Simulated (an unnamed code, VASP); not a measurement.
# One calculation of Li3ClO, two programs

Contents of INCAR:

```
SYSTEM = Li3ClO
ALGO = Normal
EDIFF = 1E-6
ENCUT = 750
GGA = PS
GGA_COMPAT = .False.
ISIF = 2
ISMEAR = 0
LASPH = .True.
LCHARG = .True.
LELF = .True.
LREAL = .False.
LVHAR = .True.
LWAVE = .False.
NBANDS = 19
NELM = 120
PREC = Accurate
SIGMA = 0.1
```

File KPOINTS:

```
k-points
0
Gamma
  6 6 6
  0 0 0
```

Contents of POSCAR:

```
Li3ClO
1.0
    3.9083370000      0.0000000000      0.0000000000
    0.0000000000      3.9083370000      0.0000000000
    0.0000000000      0.0000000000      3.9083370000
Li Cl O
3 1 1
Direct
    0.0000000000      0.5000000000      0.5000000000
    0.5000000000      0.0000000000      0.5000000000
    0.5000000000      0.5000000000      0.0000000000
    0.0000000000      0.0000000000      0.0000000000
    0.5000000000      0.5000000000      0.5000000000
```

Input for the unnamed code:

```yaml
crystal:
  lattice:
    - [3.908337, 0.0, 0.0]
    - [0.0, 3.908337, 0.0]
    - [0.0, 0.0, 3.908337]
  atoms:
    - { symbol: Li, position: [0.0, 0.5, 0.5] }
    - { symbol: Li, position: [0.5, 0.0, 0.5] }
    - { symbol: Li, position: [0.5, 0.5, 0.0] }
    - { symbol: Cl, position: [0.0, 0.0, 0.0] }
    - { symbol: O, position: [0.5, 0.5, 0.5] }
basis:
  ecutwfc: 420
kpoints:
  mp_grid: { grid: [6, 6, 6] }
hamiltonian:
  xc: pbesol
scf:
  occupations: { method: gaussian, width: 0.1 }
output:
  forces: true
  stress: true
  eigenvalues: true
```

Alike in both runs: task single point; functional PBEsol; k mesh 6 × 6 × 6; occupations gaussian, width 0.1 eV; no spin polarisation.

```csv
,VASP,unnamed code
version,VASP 6.6.1,unnamed code
potentials or method,"VASP PAW PBE potentials, release 64 (Li_sv, Cl, O)","scalar-relativistic, plane waves, PAW"
plane-wave cutoff (eV),750,420
valence electrons in the cell,22,22
```

|  | VASP | unnamed code | unnamed code less VASP |
| --- | --- | --- | --- |
| gap on the k mesh at the Fermi level (eV) | 4.61 | 4.60 | -0.003 |
| least direct gap on the mesh (eV) | 4.71 | 4.71 | -0.007 |
| pressure (GPa) | -2.7 | -2.7 | +0.04 |

VASP's potentials were made for PBE, not for PBEsol.

Time and hardware:

|  | unnamed code | VASP |
| --- | --- | --- |
| wall time | 0.51 s | not given |
| run on | 4 threads | 1 core |
| processor | Arm Neoverse V2 | Intel Xeon 8481C |
| launch command | `dft run input.yaml --threads 4 --pin off --max-ram 9216MiB --backend cpu --events-out ev --progress --plain --runs-dir out` | `mpirun -np 1 vasp_std > vasp.out` |

Each time is that of a single run on a host shared with other jobs, which can slow it. A run may also have computed things that aren't shown. The unnamed code was a development build. These times show the scale of the cost.
